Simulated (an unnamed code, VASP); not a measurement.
**CdI2 in VASP and in the unnamed code**

Contents of INCAR:

```
  ALGO = Normal
  EDIFF = 1E-6
  ENCUT = 500
  GGA = PE
  GGA_COMPAT = False
  ISIF = 2
  ISMEAR = -1
  LASPH = True
  LCHARG = True
  LELF = True
  LREAL = False
  LVHAR = True
  LWAVE = False
  NBANDS = 20
  NELM = 120
  PREC = Accurate
  SIGMA = 0.02
```

KPOINTS

```
k-points
0
Gamma
  6 6 4
```

File POSCAR:

```
CdI2
1.0
    4.2440000000      0.0000000000      0.0000000000
   -2.1220000000      3.6754118100      0.0000000000
    0.0000000000      0.0000000000      6.8590000000
Cd I
1 2
Direct
    0.0000000000      0.0000000000      0.0000000000
    0.3333333333      0.6666666667      0.2346206153
    0.6666666667      0.3333333333      0.7508000000
```

Input for the unnamed code:

```yaml
crystal:
  lattice:
    - [4.244, 0.0, 0.0]
    - [-2.122, 3.67541181, 0.0]
    - [0.0, 0.0, 6.859]
  atoms:
    - { symbol: Cd, position: [0.0, 0.0, 0.0] }
    - { symbol: I, position: [0.3333333333333333, 0.6666666666666666, 0.23462061525003647] }
    - { symbol: I, position: [0.6666666666666666, 0.3333333333333333, 0.7508] }
kpoints:
  mp_grid:
    grid: [6, 6, 4]
hamiltonian:
  xc: pbe
scf:
  occupations:
    method: fermi_dirac
    width: 0.02
output:
  forces: true
```

Alike in both runs: task single point; functional PBE; k mesh 6 × 6 × 4; occupations fermi-dirac, width 0.02 eV; no spin polarisation.

```csv
,VASP,unnamed code
version,VASP 6.6.1,unnamed code
potentials or method,"VASP PAW PBE potentials, release 64 (Cd, I)","plane waves, PAW"
plane-wave cutoff (eV),500,420
valence electrons in the cell,26,54
```

VASP gave:

| Item | Value |
| --- | --- |
| rms of the force components (eV/Å) | 0.235 |

Question: What did the unnamed code give for the same quantities?

Answer: rms of the force components (eV/Å): 0.225.

Atom by atom the forces differ by 0.011 eV/Å (rms over components). The functional is the same, so the differences come from potentials, cutoffs and numerics. VASP's potentials hold 26 valence electrons a cell and the unnamed code's 54, so a difference there can come from the potentials and not from the codes.

Spin-orbit coupling is off throughout.

Time and hardware:

|  | VASP | unnamed code |
| --- | --- | --- |
| wall time | not given | 3.5 s |
| run on | 1 core | 1 thread |
| processor | Intel Xeon 8259CL | Intel Xeon at 2.3 GHz |
| launch command | `mpirun -np 1 vasp_std > vasp.out` | not recorded |

Each time is that of a single run on a host shared with other jobs, which can slow it. A time includes anything else that the run computed. The unnamed code was a development build.
